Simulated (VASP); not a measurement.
# Ca (Cmcm) in VASP: notebook

The runs below take Ca through single point, with r2SCAN.

Everything below comes from runs of VASP 6.6.1. Logs are shortened: lines on timing, memory, paths and dates and some standing lists are left out, and cuts for length are marked.

### Step 1. The cell of the first run

The structure is orthorhombic, space group Cmcm (No. 63). The conventional cell has a = 3.980 Å, b = 6.894 Å, c = 6.520 Å, α = 90.00°, β = 90.00°, γ = 90.00°. Within 5.2 Å of Ca (site symmetry m2m) lie 12 Ca at 3.95 to 4.08 Å.

### Step 2. Single point, r2SCAN (atom 1 (Ca) moved by (+0.000, -0.150) A along x and y)

The input, POSCAR:

```
Ca
1.0
    3.9799995206      0.0000000000      0.0000000000
   -1.9899997603      3.4467806919      0.0000000000
    0.0000000000      0.0000000000      6.5200000000
Ca
2
Direct
    0.3115738985      0.6231477969      0.2500000000
    0.6666666667      0.3333333333      0.7500000000
```

The input, INCAR.step1:

```
PREC = Accurate
ENCUT = 520
ISMEAR = 0
SIGMA = 0.15
LREAL = False
LASPH = True
NELM = 80
NBANDS = 17
GGA = PE
ALGO = Normal
EDIFF = 1E-4
LWAVE = True
LCHARG = False
```

The input, INCAR.step2:

```
PREC = Accurate
ENCUT = 520
EDIFF = 1E-6
ISMEAR = 0
SIGMA = 0.15
LREAL = False
LASPH = True
NELM = 80
ALGO = Normal
ISIF = 2
LWAVE = False
LCHARG = True
METAGGA = R2SCAN
LMIXTAU = True
LELF = True
LVHAR = True
NBANDS = 17
ISTART = 1
```

The input, KPOINTS:

```
regular mesh
0
Gamma
  12 12 8
```

Potentials or basis: VASP PAW PBE potentials, release 64 (Ca_sv).

On the command line:

```console
$ cat potpaw_PBE.64/Ca_sv/POTCAR > POTCAR
$ cp INCAR.step1 INCAR
$ mpirun -np 1 vasp_std > vasp.out
$ cp INCAR.step2 INCAR
$ mpirun -np 1 vasp_std > vasp.out
```

OUTCAR:

```text
PREC = Accurate
   ENCUT = 520
   EDIFF = 1E-6
   ISMEAR = 0
   LREAL = False
   LASPH = True
   NELM = 80
   ISIF = 2
   METAGGA = R2SCAN
   ISTART = 1

 ion  position               nearest neighbor table
   1  0.312  0.623  0.250-
   2  0.667  0.333  0.750-

  LATTYP: Found a hexagonal cell.
 ALAT       =     3.9799995206
 C/A-ratio  =     1.6381911521

  Lattice vectors:

 A1 = (   3.9799995206,   0.0000000000,   0.0000000000)
 A2 = (  -1.9899997603,   3.4467806919,   0.0000000000)
 A3 = (   0.0000000000,   0.0000000000,   6.5200000000)

Analysis of symmetry for initial positions (statically):
=====================================================================
 Subroutine PRICEL returns:
 Original cell was already a primitive cell.

 Routine SETGRP: Setting up the symmetry group for a
 hexagonal supercell.

 Subroutine GETGRP returns: Found  8 space group operations
 (whereof  2 operations were pure point group operations)
 out of a pool of 24 trial point group operations.

The static configuration has the point symmetry C_1h.
 The point group associated with its full space group is D_2h.

Analysis of symmetry for dynamics (positions and initial velocities):
=====================================================================
 Subroutine PRICEL returns:
 Original cell was already a primitive cell.

 Routine SETGRP: Setting up the symmetry group for a
 hexagonal supercell.

 Subroutine GETGRP returns: Found  8 space group operations
 (whereof  2 operations were pure point group operations)
 out of a pool of 24 trial point group operations.

The dynamic configuration has the point symmetry C_1h.
 The point group associated with its full space group is D_2h.

 Subroutine INISYM returns: Found  8 space group operations
 (whereof  2 operations are pure point group operations),
 and found     1 'primitive' translations

----------------------------------------------------------------------------------------

                                     Primitive cell

  volume of cell :      89.4426

  direct lattice vectors                    reciprocal lattice vectors
     3.979999521  0.000000000  0.000000000     0.251256312  0.145062899  0.000000000
    -1.989999760  3.446780692  0.000000000     0.000000000  0.290125798  0.000000000
     0.000000000  0.000000000  6.520000000     0.000000000  0.000000000  0.153374233

  length of vectors
     3.979999521  3.979999521  6.520000000     0.290125798  0.290125798  0.153374233

  position of ions in fractional coordinates (direct lattice)
     0.311573899  0.623147797  0.250000000
     0.666666667  0.333333333  0.750000000

  ion indices of the primitive-cell ions
   primitive index   ion index
                 1           1
                 2           2

----------------------------------------------------------------------------------------

 KPOINTS: regular mesh

Automatic generation of k-mesh.
 Grid dimensions read from file:
 generate k-points for:   12   12    8

 Generating k-lattice:

  Cartesian coordinates                     Fractional coordinates (reciprocal lattice)
     0.020938026  0.012088575  0.000000000     0.083333333 -0.000000000  0.000000000
     0.000000000  0.024177150  0.000000000     0.000000000  0.083333333  0.000000000
     0.000000000  0.000000000  0.019171779     0.000000000  0.000000000  0.125000000

  Length of vectors
     0.024177150  0.024177150  0.019171779

  Shift w.r.t. Gamma in fractional coordinates (k-lattice)
     0.000000000  0.000000000  0.000000000

 Subroutine IBZKPT returns following result:
 ===========================================

 Found    215 irreducible k-points:

 Following reciprocal coordinates:
            Coordinates               Weight
  0.000000  0.000000  0.000000      1.000000
  0.083333  0.000000  0.000000      4.000000
  0.000000  0.083333  0.000000      2.000000
  0.166667  0.000000  0.000000      4.000000
  0.000000  0.166667  0.000000      2.000000
  0.250000  0.000000  0.000000      4.000000
[... 16 lines left out ...]
 -0.083333  0.416667  0.000000      4.000000
 -0.416667  0.333333  0.000000      4.000000
 [... further k-points ...]
   k-points           NKPTS =    215   k-points in BZ     NKDIM =    215   number of bands    NBANDS=     17
   number of dos      NEDOS =    301   number of ions     NIONS =      2
   total plane-waves  NPLWV =  43200
   dimension x,y,z NGX =    30 NGY =   30 NGZ =   48
   dimension x,y,z NGXF=    60 NGYF=   60 NGZF=   96
   ions per type =               2
   NGX,Y,Z   is equivalent  to a cutoff of  12.53, 12.53, 12.24 a.u.
   NGXF,Y,Z  is equivalent  to a cutoff of  25.06, 25.06, 24.48 a.u.
 SYSTEM =  unknown system
   PREC   = accura    normal or accurate (medium, high low for compatibility)
   ISTART =      1    job   : 0-new  1-cont  2-samecut
   ICHARG =      0    charge: 1-file 2-atom 10-const
   ISPIN  =      1    spin polarized calculation?
   LNONCOLLINEAR =      F non collinear calculations
   LSORBIT =      F    spin-orbit coupling
   LASPH  =      T    aspherical Exc in radial PAW
   ENCUT  =  520.0 eV  38.22 Ry    6.18 a.u.   7.40  7.40 12.12*2*pi/ulx,y,z
   NELM   =     80;   NELMIN=  2; NELMDL=  0     # of ELM steps
   EDIFF  = 0.1E-05   stopping-criterion for ELM
   LREAL  =      F    real-space projection
   EDIFFG = 0.1E-04   stopping-criterion for IOM
   NSW    =      0    number of steps for IOM
   IBRION =     -1    ionic relax: 0-MD 1-quasi-New 2-CG
   NFREE  =      0    steps in history (QN), initial steepest desc. (CG)
   ISIF   =      2    stress and relaxation
   ISYM   =      2    0-nonsym 1-usesym 2-fastsym
   POTIM  = 0.5000    time-step for ionic-motion
   TEBEG  =    0.0;   TEEND  =   0.0 temperature during run
   PSTRESS=    0.0 pullay stress
   NELECT =      20.0000    total number of electrons
   NUPDOWN=      -1.0000    fix difference up-down
   EMIN   =  10.00;   EMAX   =-10.00  energy-range for DOS
   EFERMI =   0.00;   METHOD = LEGACY
   ISMEAR =     0;   SIGMA  =   0.15  broadening in eV -4-tet -1-fermi 0-gaus
   EFERMI_NEDOS =   21; number of points for ismear=-14 and -15
   IALGO  =     38    algorithm
   IMIX   =      4    mixing-type and parameters
     AMIX     =   0.40;   BMIX     =  1.00
     AMIX_MAG =   1.60;   BMIX_MAG =  1.00
  volume/ion in A,a.u.               =      44.72       301.79
  Fermi-wavevector in a.u.,A,eV,Ry     =   0.993658  1.877741 13.433785  0.987355
  Thomas-Fermi vector in A             =   2.125555
   LORBIT       =      0    0 simple, 1 ext, 2 COOP (PROOUT), +10 PAW based schemes
   METAGGA = R2SCAN    functional components
   LHFCALC =     F    Hartree Fock is set to
   AEXX    =    0.0000 exact exchange contribution
   IVDW    =     0    specifies the selected vdW correction
   LEPSILON=     F    determine dielectric tensor
   LRPA    =     F    only Hartree local field effects (RPA)
 non-spin polarized calculation
 Gauss-broadening in eV      SIGMA  =   0.15
  energy-cutoff  :      520.00
  volume of cell :       89.44
 maximum number of plane-waves:      2442
 NGX is ok and might be reduce to    30

 number of electron      20.0000003 magnetization

 Free energy of the ion-electron system (eV)
  ---------------------------------------------------
  ext. energy  EPLUGINS =         0.00000000
  ---------------------------------------------------
  free energy    TOTEN  =       -14.05588596 eV

  energy without entropy =      -14.02899390  energy(sigma->0) =      -14.04243993

 E-fermi :   1.8318     XC(G=0):  -8.0329

 val. band max:        1.8234302730   @ k =   0.5000   0.0000   0.5000
 cond. band min:       1.8339741697   @ k =   0.5000   0.3333   0.1250
 fundamental gap:      0.0105438967
 Fermi energy:         1.8317545068

 k-point     1 :       0.0000    0.0000    0.0000
  band No.  band energies     occupation
      1     -42.1341      2.00000
      2     -42.1231      2.00000
      3     -22.2823      2.00000
      4     -22.1920      2.00000
      5     -22.1815      2.00000
      6     -22.1718      2.00000
[... 9 lines left out ...]
     16       4.7409      0.00000
     17       4.9885      0.00000

 k-point     2 :       0.0833    0.0000    0.0000
  band No.  band energies     occupation
      1     -42.1334      2.00000
      2     -42.1227      2.00000
      3     -22.2795      2.00000
      4     -22.1972      2.00000
      5     -22.1845      2.00000
      6     -22.1776      2.00000
[... 9 lines left out ...]
     16       4.7690      0.00000
     17       4.8756      0.00000

 k-point     3 :       0.0000    0.0833    0.0000
  band No.  band energies     occupation
      1     -42.1334      2.00000
      2     -42.1227      2.00000
      3     -22.2798      2.00000
      4     -22.1938      2.00000
      5     -22.1878      2.00000
      6     -22.1760      2.00000
[... 9 lines left out ...]
     16       4.8153      0.00000
     17       4.9231      0.00000

 k-point     4 :       0.1667    0.0000    0.0000
  band No.  band energies     occupation
      1     -42.1315      2.00000
      2     -42.1219      2.00000
      3     -22.2716      2.00000
      4     -22.2126      2.00000
      5     -22.1955      2.00000
      6     -22.1902      2.00000
[... 9 lines left out ...]
     16       4.7588      0.00000
     17       4.8959      0.00000

 k-point     5 :       0.0000    0.1667    0.0000
  band No.  band energies     occupation
      1     -42.1317      2.00000
      2     -42.1218      2.00000
      3     -22.2731      2.00000
      4     -22.2049      2.00000
      5     -22.1986      2.00000
      6     -22.1923      2.00000
[... 9 lines left out ...]
     16       4.7365      0.00000
     17       4.7640      0.00000

 k-point     6 :       0.2500    0.0000    0.0000
  band No.  band energies     occupation
      1     -42.1289      2.00000
      2     -42.1209      2.00000
      3     -22.2597      2.00000
      4     -22.2347      2.00000
      5     -22.2183      2.00000
      6     -22.1979      2.00000
[... 9 lines left out ...]
     16       4.9949      0.00000
     17       5.0656      0.00000

 k-point     7 :       0.0000    0.2500    0.0000
  band No.  band energies     occupation
      1     -42.1292      2.00000
      2     -42.1205      2.00000
      3     -22.2632      2.00000
      4     -22.2286      2.00000
      5     -22.2142      2.00000
      6     -22.2052      2.00000
[... 9 lines left out ...]
     16       4.9679      0.00000
     17       5.0057      0.00000

 k-point     8 :       0.3333    0.0000    0.0000
  band No.  band energies     occupation
      1     -42.1260      2.00000
      2     -42.1200      2.00000
      3     -22.2573      2.00000
      4     -22.2456      2.00000
      5     -22.2409      2.00000
      6     -22.2048      2.00000
[... 9 lines left out ...]
     16       5.3514      0.00000
     17       5.5079      0.00000
[... 203 lines left out ...]
      1     -42.1272      2.00000
      2     -42.1202      2.00000
      3     -22.2525      2.00000
      4     -22.2455      2.00000
      5     -22.2307      2.00000
      6     -22.2046      2.00000
[... 9 lines left out ...]
     16       5.1640      0.00000
     17       5.3393      0.00000

 k-point    20 :      -0.0833    0.3333    0.0000
  band No.  band energies     occupation
      1     -42.1276      2.00000
      2     -42.1198      2.00000
      3     -22.2560      2.00000
      4     -22.2407      2.00000
      5     -22.2291      2.00000
      6     -22.2085      2.00000
[... 9 lines left out ...]
     16       5.0735      0.00000
     17       5.3265      0.00000

 k-point    21 :      -0.3333    0.2500    0.0000
  band No.  band energies     occupation
      1     -42.1270      2.00000
      2     -42.1204      2.00000
      3     -22.2504      2.00000
      4     -22.2466      2.00000
      5     -22.2339      2.00000
      6     -22.2012      2.00000
[... 9 lines left out ...]
     16       5.0631      0.00000
     17       5.3134      0.00000

 k-point    22 :       0.3333    0.0833    0.0000
  band No.  band energies     occupation
      1     -42.1245      2.00000
      2     -42.1196      2.00000
      3     -22.2652      2.00000
      4     -22.2489      2.00000
      5     -22.2383      2.00000
      6     -22.2112      2.00000
[... 9 lines left out ...]
     16       5.5032      0.00000
     17       5.7892      0.00000

 k-point    23 :      -0.0833    0.4167    0.0000
  band No.  band energies     occupation
      1     -42.1253      2.00000
      2     -42.1189      2.00000
      3     -22.2611      2.00000
      4     -22.2456      2.00000
      5     -22.2446      2.00000
      6     -22.2165      2.00000
[... 9 lines left out ...]
     16       5.3652      0.00000
     17       5.9252      0.00000

 k-point    24 :      -0.4167    0.3333    0.0000
  band No.  band energies     occupation
      1     -42.1243      2.00000
      2     -42.1198      2.00000
      3     -22.2656      2.00000
      4     -22.2510      2.00000
      5     -22.2361      2.00000
      6     -22.2094      2.00000
[... 9 lines left out ...]
     16       5.4229      0.00000
     17       5.7314      0.00000

 [... further k-points ...]

------------------------ aborting loop because EDIFF is reached ----------------------------------------

  FORCE on cell =-STRESS in cart. coord.  units (eV):
  Direction    XX          YY          ZZ          XY          YZ          ZX
  --------------------------------------------------------------------------------------
  -------------------------------------------------------------------------------------
  Total       -0.1196711     -0.4323173     -0.2360196     -0.0000000      0.0000000      0.0000000
  in kB       -2.1436589     -7.7440635     -4.2277991     -0.0000000      0.0000000      0.0000000
  external PRESSURE =      -4.7051738 kB  Pullay stress =       0.0000000 kB

 VOLUME and BASIS-vectors are now :
 -----------------------------------------------------------------------------
  energy-cutoff  :      520.00
  volume of cell :       89.44
      direct lattice vectors                 reciprocal lattice vectors
     3.979999521  0.000000000  0.000000000     0.251256312  0.145062899  0.000000000
    -1.989999760  3.446780692  0.000000000     0.000000000  0.290125798  0.000000000
     0.000000000  0.000000000  6.520000000     0.000000000  0.000000000  0.153374233

 POSITION                                       TOTAL-FORCE (eV/Angst)
 -----------------------------------------------------------------------------------
      0.00000      2.14785      1.63000        -0.000000      0.048507      0.000000
      1.99000      1.14893      4.89000         0.000000     -0.048507      0.000000
 -----------------------------------------------------------------------------------
    total drift:                               -0.000000      0.000001      0.000000

  FREE ENERGIE OF THE ION-ELECTRON SYSTEM (eV)
  ---------------------------------------------------
  free  energy   TOTEN  =       -14.0558859610 eV

  energy  without entropy=      -14.0289939026  energy(sigma->0) =      -14.04243993
```

It took 11 min on 1 thread of Intel Xeon 6975P-C (Granite Rapids), shared host; peak memory 0.4 GiB.

What came out:

| Property | Result |
| --- | --- |
| Free energy | -14.0559 eV |
| Pressure | -0.5 GPa |
| Largest force | 0.049 eV/Å |
| Band gap on the k mesh | zero (bands 10 and 11 overlap by 0.71 eV) |

Forces on the atoms (eV/Å):
```
Ca   0.000  0.049  0.000
Ca   0.000 -0.049  0.000
```

Levels at points of the mesh, in eV from the Fermi level:
| k point | band 7 | band 8 | band 9 | band 10 | band 11 | band 12 | band 13 | band 14 |
| --- | --- | --- | --- | --- | --- | --- | --- | --- |
| (0.00, 0.00, 0.00) | -24.00 | -24.00 | -4.25 | -1.00 | -0.40 | 2.50 | 2.52 | 2.58 |
| (0.50, 0.00, 0.00) | -24.03 | -24.02 | -1.13 | -0.85 | 0.36 | 0.55 | 1.36 | 1.99 |
| (0.00, 0.50, 0.00) | -24.02 | -24.01 | -1.18 | -0.81 | 0.25 | 0.47 | 1.64 | 2.15 |
| (0.00, 0.00, 0.50) | -24.01 | -24.01 | -3.21 | -3.21 | 1.56 | 1.56 | 2.52 | 2.52 |
| (0.50, 0.00, 0.50) | -24.03 | -24.03 | -0.65 | -0.65 | -0.01 | -0.01 | 1.60 | 1.60 |
| (0.00, 0.50, 0.50) | -24.03 | -24.03 | -0.62 | -0.62 | -0.07 | -0.07 | 1.73 | 1.73 |

Caveat: the cell differs from its parent crystal (atom 1 (Ca) moved by (+0.000, -0.150) A along x and y); the PAW data sets were made with another functional, which shifts forces and pressure a little.

### Step 3. Single point, r2SCAN (atom 1 (Ca) moved by (+0.000, +0.150) A along x and y)

Changes to POSCAR since step 2:

```diff
@@ -8,3 +8,3 @@
 Direct
-    0.3115738985      0.6231477969      0.2500000000
+    0.3550927682      0.7101855364      0.2500000000
     0.6666666667      0.3333333333      0.7500000000
```

The input, INCAR.step1:

```
PREC     = Accurate       # precision mode
ENCUT    = 520            # plane-wave cutoff, eV
ISMEAR   = 0              # smearing method
SIGMA    = 0.15           # smearing width, eV
LREAL    = False          # projectors in reciprocal space
LASPH    = True           # aspherical terms in the spheres
NELM     = 60             # most SCF steps
NBANDS   = 17             # bands
GGA      = PE             # functional
ALGO     = Normal         # electronic algorithm
EDIFF    = 1E-4           # SCF threshold, eV
LWAVE    = True           # write WAVECAR
LCHARG   = False          # write CHGCAR
```

The input, INCAR.step2:

```
PREC     = Accurate       # precision mode
ENCUT    = 520            # plane-wave cutoff, eV
EDIFF    = 1E-7           # SCF threshold, eV
ISMEAR   = 0              # smearing method
SIGMA    = 0.15           # smearing width, eV
LREAL    = False          # projectors in reciprocal space
LASPH    = True           # aspherical terms in the spheres
NELM     = 60             # most SCF steps
ALGO     = Normal         # electronic algorithm
ISIF     = 2              # what is computed and relaxed
LWAVE    = False          # write WAVECAR
LCHARG   = True           # write CHGCAR
METAGGA  = R2SCAN         # meta-GGA
LMIXTAU  = True         
LELF     = True           # ELF
LVHAR    = True         
NBANDS   = 17             # bands
ISTART   = 1
```

KPOINTS is that of step 2.

Potentials or basis: VASP PAW PBE potentials, release 64 (Ca_sv).

On the command line:

```console
$ cat potpaw_PBE.64/Ca_sv/POTCAR > POTCAR
$ cp INCAR.step1 INCAR
$ mpirun -np 1 vasp_std > vasp.out
$ cp INCAR.step2 INCAR
$ mpirun -np 1 vasp_std > vasp.out
```

Wall time 11 min (1 thread of Intel Xeon 6975P-C (Granite Rapids), shared host); peak memory 0.41 GiB.

The run converged. Its results:

| Item | Value |
| --- | --- |
| Free energy | -14.0551 eV |
| Pressure | -0.5 GPa |
| Largest force | 0.064 eV/Å |
| Band gap on the k mesh | zero (bands 10 and 11 overlap by 0.71 eV) |

Forces on the atoms (eV/Å):
```
Ca   0.000 -0.064  0.000
Ca   0.000  0.064  0.000
```

Stress tensor (GPa, compression positive):
```
-0.74  0.00  0.00
 0.00 -0.22  0.00
 0.00  0.00 -0.40
```

Levels at points of the mesh, in eV from the Fermi level:
```csv
k point,band 7,band 8,band 9,band 10,band 11,band 12,band 13,band 14
"(0.00, 0.00, 0.00)",-24.00,-24.00,-4.25,-1.00,-0.40,2.50,2.52,2.58
"(0.50, 0.00, 0.00)",-24.02,-24.02,-1.16,-0.82,0.28,0.50,1.54,2.08
"(0.00, 0.50, 0.00)",-24.03,-24.02,-1.11,-0.86,0.40,0.57,1.28,1.96
"(0.00, 0.00, 0.50)",-24.01,-24.01,-3.21,-3.21,1.56,1.56,2.52,2.52
"(0.50, 0.00, 0.50)",-24.03,-24.03,-0.63,-0.63,-0.04,-0.04,1.68,1.68
"(0.00, 0.50, 0.50)",-24.03,-24.03,-0.65,-0.65,0.01,0.01,1.58,1.58
```

Caveat: the cell differs from its parent crystal (atom 1 (Ca) moved by (+0.000, +0.150) A along x and y); the PAW data sets were made with another functional, which shifts forces and pressure a little.
